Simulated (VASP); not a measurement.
Input of a VASP 6.6.1 run:

The input POSCAR:

```
Zn
1.0
    0.0000000000      2.8807995453      2.8807995453
    2.8807995453      0.0000000000      2.8807995453
    2.8807995453      2.8807995453      0.0000000000
Zn
2
Direct
    0.1250000000      0.1250000000      0.1250000000
    0.8750000000      0.8750000000      0.8750000000
```

Contents of INCAR.step1:

```
SYSTEM = Zn
PREC = Accurate
ENCUT = 520
ISMEAR = -1
SIGMA = 0.1
LREAL = .False.
LASPH = .True.
NELM = 60
NBANDS = 19
GGA = PE
ALGO = Normal
EDIFF = 1E-4
LWAVE = .True.
LCHARG = .False.
```

The input INCAR.step2:

```
SYSTEM = Zn
PREC = Accurate
ENCUT = 520
EDIFF = 1E-6
ISMEAR = -1
SIGMA = 0.1
LREAL = .False.
LASPH = .True.
NELM = 60
ALGO = Normal
ISIF = 2
LWAVE = .False.
LCHARG = .False.
METAGGA = R2SCAN
LMIXTAU = .True.
NBANDS = 19
ISTART = 1
```

The input KPOINTS:

```
Automatic mesh
0
Gamma
  11 11 11
  0 0 0
```

Potentials or basis: VASP PAW PBE potentials, release 64 (Zn).

Command:

```sh
$ cat potpaw_PBE.64/Zn/POTCAR > POTCAR
$ cp INCAR.step1 INCAR
$ mpirun -np 1 vasp_std > vasp.out
$ cp INCAR.step2 INCAR
$ mpirun -np 1 vasp_std > vasp.out
```

(1) What does it give for the band gap on the k mesh?

(2) Estimate the pressure.

Results:

(1) zero (bands 12 and 13 overlap by 6.23 eV).

(2) -1.0 GPa.

Caveat: the PAW data sets were made with another functional, which shifts forces and pressure a little.

Time and hardware: the r2SCAN single point behind this (2 atoms in its input) took 2.5 min of wall time on one MPI rank of Intel Xeon 8481C. The host was shared with other jobs, which can slow a run.
